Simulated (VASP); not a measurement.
# Li (R-3m) in VASP: further runs

The runs below take Li through single point, with LDA.

All numbers are computed with VASP 6.6.1; they aren't measurements. Logs are shortened: lines on timing, memory, paths and dates and some standing lists are left out, and cuts for length are marked.

### 1 The cell of the first run

It takes space group R-3m (No. 166, trigonal). Conventional cell: a = 6.236 Å, b = 6.236 Å, c = 1.909 Å, α = 90.00°, β = 90.00°, γ = 120.00°. Within 2.5 Å of Li (site symmetry -3m) lie 2 Li at 1.91 Å.

### 2 Single point, LDA

INCAR reads:

```
SYSTEM = Li
PREC = Accurate ; ENCUT = 520
EDIFF = 1E-6 ; ISMEAR = 0
SIGMA = 0.15 ; LREAL = .FALSE.
LASPH = .TRUE. ; NELM = 60
ALGO = Fast ; ISIF = 2
LWAVE = .FALSE. ; LCHARG = .FALSE.
NBANDS = 8
```

KPOINTS reads:

```
Automatic mesh
0
G
  22 22 22
  0 0 0
```

POSCAR reads:

```
Li
1.0
   -2.5723388102      1.8373848644      1.8373848644
    1.8373848644     -2.5723388102      1.8373848644
    1.8373848644      1.8373848644     -2.5723388102
Li
1
Direct
    0.0000000000      0.0000000000      0.0000000000
```

Potentials or basis: VASP PAW LDA potentials, release 64 (Li_sv).

The run is started by

```bash
cat potpaw_LDA.64/Li_sv/POTCAR > POTCAR
mpirun -np 1 vasp_std > vasp.out
```

OUTCAR:

```text
SYSTEM = Li
   PREC = Accurate
   ENCUT = 520
   EDIFF = 1E-6
   ISMEAR = 0
   LREAL = .FALSE.
   LASPH = .TRUE.
   NELM = 60
   ISIF = 2

 ion  position               nearest neighbor table
   1  0.000  0.000  0.000-

  LATTYP: Found a trigonal (rhomboedric) cell.
 ALAT       =     3.6563497144
 COS(alpha) =    -0.4545454545

  Lattice vectors:

 A1 = (  -2.5723388102,   1.8373848644,   1.8373848644)
 A2 = (   1.8373848644,  -2.5723388102,   1.8373848644)
 A3 = (   1.8373848644,   1.8373848644,  -2.5723388102)

Analysis of symmetry for initial positions (statically):
=====================================================================
 Subroutine PRICEL returns:
 Original cell was already a primitive cell.

 Routine SETGRP: Setting up the symmetry group for a
 trigonal (rhombohedral) supercell.

 Subroutine GETGRP returns: Found 12 space group operations
 (whereof 12 operations were pure point group operations)
 out of a pool of 12 trial point group operations.

The static configuration has the point symmetry D_3d.

Analysis of symmetry for dynamics (positions and initial velocities):
=====================================================================
 Subroutine PRICEL returns:
 Original cell was already a primitive cell.

 Routine SETGRP: Setting up the symmetry group for a
 trigonal (rhombohedral) supercell.

 Subroutine GETGRP returns: Found 12 space group operations
 (whereof 12 operations were pure point group operations)
 out of a pool of 12 trial point group operations.

The dynamic configuration has the point symmetry D_3d.

 Subroutine INISYM returns: Found 12 space group operations
 (whereof 12 operations are pure point group operations),
 and found     1 'primitive' translations

----------------------------------------------------------------------------------------

                                     Primitive cell

  volume of cell :      21.4375

  direct lattice vectors                    reciprocal lattice vectors
    -2.572338810  1.837384864  1.837384864     0.151181053  0.377952631  0.377952631
     1.837384864 -2.572338810  1.837384864     0.377952631  0.151181053  0.377952631
     1.837384864  1.837384864 -2.572338810     0.377952631  0.377952631  0.151181053

  length of vectors
     3.656349714  3.656349714  3.656349714     0.555474656  0.555474656  0.555474656

  position of ions in fractional coordinates (direct lattice)
     0.000000000  0.000000000  0.000000000

  ion indices of the primitive-cell ions
   primitive index   ion index
                 1           1

----------------------------------------------------------------------------------------

 KPOINTS: Automatic mesh

Automatic generation of k-mesh.
 Grid dimensions read from file:
 generate k-points for:   22   22   22

 Generating k-lattice:

  Cartesian coordinates                     Fractional coordinates (reciprocal lattice)
     0.006871866  0.017179665  0.017179665     0.045454545  0.000000000  0.000000000
     0.017179665  0.006871866  0.017179665     0.000000000  0.045454545  0.000000000
     0.017179665  0.017179665  0.006871866     0.000000000  0.000000000  0.045454545

  Length of vectors
     0.025248848  0.025248848  0.025248848

  Shift w.r.t. Gamma in fractional coordinates (k-lattice)
     0.000000000  0.000000000  0.000000000

 Subroutine IBZKPT returns following result:
 ===========================================

 Found   1024 irreducible k-points:

 Following reciprocal coordinates:
            Coordinates               Weight
  0.000000  0.000000  0.000000      1.000000
  0.045455  0.000000  0.000000      6.000000
  0.090909  0.000000  0.000000      6.000000
  0.136364  0.000000  0.000000      6.000000
  0.181818  0.000000  0.000000      6.000000
  0.227273  0.000000  0.000000      6.000000
[... 16 lines left out ...]
  0.500000  0.045455  0.000000     12.000000
 -0.454545  0.045455 -0.000000     12.000000
 [... further k-points ...]
   k-points           NKPTS =   1024   k-points in BZ     NKDIM =   1024   number of bands    NBANDS=      8
   number of dos      NEDOS =    301   number of ions     NIONS =      1
   total plane-waves  NPLWV =  21952
   dimension x,y,z NGX =    28 NGY =   28 NGZ =   28
   dimension x,y,z NGXF=    56 NGYF=   56 NGZF=   56
   ions per type =               1
   NGX,Y,Z   is equivalent  to a cutoff of  12.73, 12.73, 12.73 a.u.
   NGXF,Y,Z  is equivalent  to a cutoff of  25.46, 25.46, 25.46 a.u.
 SYSTEM =  Li
   PREC   = accura    normal or accurate (medium, high low for compatibility)
   ISTART =      0    job   : 0-new  1-cont  2-samecut
   ICHARG =      2    charge: 1-file 2-atom 10-const
   ISPIN  =      1    spin polarized calculation?
   LNONCOLLINEAR =      F non collinear calculations
   LSORBIT =      F    spin-orbit coupling
   LASPH  =      T    aspherical Exc in radial PAW
   ENCUT  =  520.0 eV  38.22 Ry    6.18 a.u.   6.80  6.80  6.80*2*pi/ulx,y,z
   NELM   =     60;   NELMIN=  2; NELMDL= -5     # of ELM steps
   EDIFF  = 0.1E-05   stopping-criterion for ELM
   LREAL  =      F    real-space projection
   EDIFFG = 0.1E-04   stopping-criterion for IOM
   NSW    =      0    number of steps for IOM
   IBRION =     -1    ionic relax: 0-MD 1-quasi-New 2-CG
   NFREE  =      0    steps in history (QN), initial steepest desc. (CG)
   ISIF   =      2    stress and relaxation
   ISYM   =      2    0-nonsym 1-usesym 2-fastsym
   POTIM  = 0.5000    time-step for ionic-motion
   TEBEG  =    0.0;   TEEND  =   0.0 temperature during run
   PSTRESS=    0.0 pullay stress
   NELECT =       3.0000    total number of electrons
   NUPDOWN=      -1.0000    fix difference up-down
   EMIN   =  10.00;   EMAX   =-10.00  energy-range for DOS
   EFERMI =   0.00;   METHOD = LEGACY
   ISMEAR =     0;   SIGMA  =   0.15  broadening in eV -4-tet -1-fermi 0-gaus
   EFERMI_NEDOS =   21; number of points for ismear=-14 and -15
   IALGO  =     68    algorithm
   IMIX   =      4    mixing-type and parameters
     AMIX     =   0.40;   BMIX     =  1.00
     AMIX_MAG =   1.60;   BMIX_MAG =  1.00
  volume/ion in A,a.u.               =      21.44       144.67
  Fermi-wavevector in a.u.,A,eV,Ry     =   0.849944  1.606162  9.828924  0.722406
  Thomas-Fermi vector in A             =   1.965845
   LORBIT       =      0    0 simple, 1 ext, 2 COOP (PROOUT), +10 PAW based schemes
   GGA     = CA    functional components
   LHFCALC =     F    Hartree Fock is set to
   AEXX    =    0.0000 exact exchange contribution
   IVDW    =     0    specifies the selected vdW correction
   LEPSILON=     F    determine dielectric tensor
   LRPA    =     F    only Hartree local field effects (RPA)
 non-spin polarized calculation
 RMM-DIIS sequential band-by-band and
 Gauss-broadening in eV      SIGMA  =   0.15
  energy-cutoff  :      520.00
  volume of cell :       21.44
 maximum number of plane-waves:       599
   NGX = 13   NGY = 13   NGZ = 13

 number of electron       2.9999994 magnetization

 Free energy of the ion-electron system (eV)
  ---------------------------------------------------
  ext. energy  EPLUGINS =         0.00000000
  ---------------------------------------------------
  free energy    TOTEN  =        -1.12827322 eV

  energy without entropy =       -1.12537201  energy(sigma->0) =       -1.12682261

 E-fermi :   0.6837     XC(G=0):  -6.9902

 val. band max:        0.6730369464   @ k =   0.3636   0.3636   0.3636
 cond. band min:       0.6870498803   @ k =  -0.3182   0.5000   0.0455
 fundamental gap:      0.0140129339
 Fermi energy:         0.6836868828

 k-point     1 :       0.0000    0.0000    0.0000
  band No.  band energies     occupation
      1     -47.1813      2.00000
      2      -2.8426      2.00000
      3       6.4837      0.00000
      4       6.4837      0.00000
      5      11.4418      0.00000
      6      11.4418      0.00000
      7      12.7253      0.00000
      8      15.1802      0.00000

 k-point     2 :       0.0455    0.0000    0.0000
  band No.  band energies     occupation
      1     -47.1718      2.00000
      2      -2.7679      2.00000
      3       6.5328      0.00000
      4       6.5438      0.00000
      5      11.3486      0.00000
      6      11.5704      0.00000
      7      13.0436      0.00000
      8      15.0708      0.00000

 k-point     3 :       0.0909    0.0000    0.0000
  band No.  band energies     occupation
      1     -47.1440      2.00000
      2      -2.5447      2.00000
      3       6.6786      0.00000
      4       6.7230      0.00000
      5      11.2619      0.00000
      6      11.9500      0.00000
      7      13.8067      0.00000
      8      14.7560      0.00000

 k-point     4 :       0.1364    0.0000    0.0000
  band No.  band energies     occupation
      1     -47.1003      2.00000
      2      -2.1757      2.00000
      3       6.9141      0.00000
      4       7.0177      0.00000
      5      11.3492      0.00000
      6      12.5520      0.00000
      7      14.2964      0.00000
      8      14.8498      0.00000

 k-point     5 :       0.1818    0.0000    0.0000
  band No.  band energies     occupation
      1     -47.0438      2.00000
      2      -1.6652      2.00000
      3       7.2201      0.00000
      4       7.4252      0.00000
      5      11.6613      0.00000
      6      13.1507      0.00000
      7      13.9894      0.00000
      8      16.1234      0.00000
[... 177 lines left out ...]
 k-point    22 :       0.4545    0.0455    0.0000
  band No.  band energies     occupation
      1     -46.7028      2.00000
      2       3.1018      0.00000
      3       8.8919      0.00000
      4      10.6193      0.00000
      5      12.9030      0.00000
      6      15.0959      0.00000
      7      16.2468      0.00000
      8      19.5223      0.00000

 k-point    23 :       0.5000    0.0455    0.0000
  band No.  band energies     occupation
      1     -46.7127      2.00000
      2       3.0009      0.00000
      3       8.3476      0.00000
      4      11.1141      0.00000
      5      11.8779      0.00000
      6      16.1351      0.00000
      7      16.3386      0.00000
      8      19.0088      0.00000

 k-point    24 :      -0.4545    0.0455   -0.0000
  band No.  band energies     occupation
      1     -46.7416      2.00000
      2       2.4810      0.00000
      3       7.8606      0.00000
      4      10.7442      0.00000
      5      11.9524      0.00000
      6      16.1866      0.00000
      7      16.6722      0.00000
      8      18.6867      0.00000

 [... further k-points ...]

------------------------ aborting loop because EDIFF is reached ----------------------------------------

  FORCE on cell =-STRESS in cart. coord.  units (eV):
  Direction    XX          YY          ZZ          XY          YZ          ZX
  --------------------------------------------------------------------------------------
  -------------------------------------------------------------------------------------
  Total        0.1323809      0.1323809      0.1323809      1.6379498      1.6379498      1.6379498
  in kB        9.8937698      9.8937698      9.8937698    122.4156782    122.4156782    122.4156782
  external PRESSURE =       9.8937698 kB  Pullay stress =       0.0000000 kB

 VOLUME and BASIS-vectors are now :
 -----------------------------------------------------------------------------
  energy-cutoff  :      520.00
  volume of cell :       21.44
      direct lattice vectors                 reciprocal lattice vectors
    -2.572338810  1.837384864  1.837384864     0.151181053  0.377952631  0.377952631
     1.837384864 -2.572338810  1.837384864     0.377952631  0.151181053  0.377952631
     1.837384864  1.837384864 -2.572338810     0.377952631  0.377952631  0.151181053

 POSITION                                       TOTAL-FORCE (eV/Angst)
 -----------------------------------------------------------------------------------
      0.00000      0.00000      0.00000         0.000000     -0.000000      0.000000
 -----------------------------------------------------------------------------------
    total drift:                               -0.000000     -0.000000      0.000000

  FREE ENERGIE OF THE ION-ELECTRON SYSTEM (eV)
  ---------------------------------------------------
  free  energy   TOTEN  =        -1.1282732170 eV

  energy  without entropy=       -1.1253720062  energy(sigma->0) =       -1.12682261
```

Wall time 1.7 min (1 thread of Intel Xeon 6975P-C (Granite Rapids), shared host); peak memory 0.24 GiB.

Results:

- Free energy: -1.1283 eV
- Band gap on the k mesh: zero (an odd number of electrons rules out a gap without spin polarisation)

Caveat: the cutoff is under 1.25 times the usual one of these potentials, so pressure, stress and relaxed cells hold a basis-set (Pulay) error.

### 3 Single point, LDA

INCAR reads:

```
PREC = Accurate
ENCUT = 520
EDIFF = 1E-7
ISMEAR = 0
SIGMA = 0.15
LREAL = F
LASPH = T
NELM = 60
ALGO = Fast
ISIF = 2
LWAVE = F
LCHARG = T
GGA = CA
LELF = T
LVHAR = T
NBANDS = 8
```

KPOINTS reads:

```
Automatic mesh
0
Gamma
  22 22 22
```

POSCAR reads:

```
Li
1.0
   -2.1512616852      1.7720119049      1.7720119049
    1.7720119049     -2.1512616852      1.7720119049
    1.7720119049      1.7720119049     -2.1512616852
Li
1
Direct
    0.0000000000      0.0000000000      0.0000000000
```

Potentials or basis: VASP PAW LDA potentials, release 64 (Li_sv).

The run is started by

```bash
cat potpaw_LDA.64/Li_sv/POTCAR > POTCAR
mpirun -np 1 vasp_std > vasp.out
```

It took 2.2 min on 1 thread of Intel Xeon 6975P-C (Granite Rapids), shared host; peak memory 0.24 GiB.

The run converged. Its results:

* Free energy: -1.8730 eV
* Band gap on the k mesh: zero (an odd number of electrons rules out a gap without spin polarisation)

Levels at points of the mesh, in eV from the Fermi level:
```tsv
k point	band 1	band 2	band 3	band 4	band 5	band 6
(0.00, 0.00, 0.00)	-46.07	-3.37	10.22	10.22	14.62	14.62
(0.50, 0.00, 0.00)	-45.99	1.42	5.04	9.00	11.11	12.94
(0.50, 0.50, 0.00)	-46.06	-0.58	1.89	7.22	11.26	17.83
(0.50, 0.50, 0.50)	-45.99	4.10	6.60	6.60	8.33	8.33
```

Caveat: the cutoff is under 1.25 times the usual one of these potentials, so pressure, stress and relaxed cells hold a basis-set (Pulay) error.
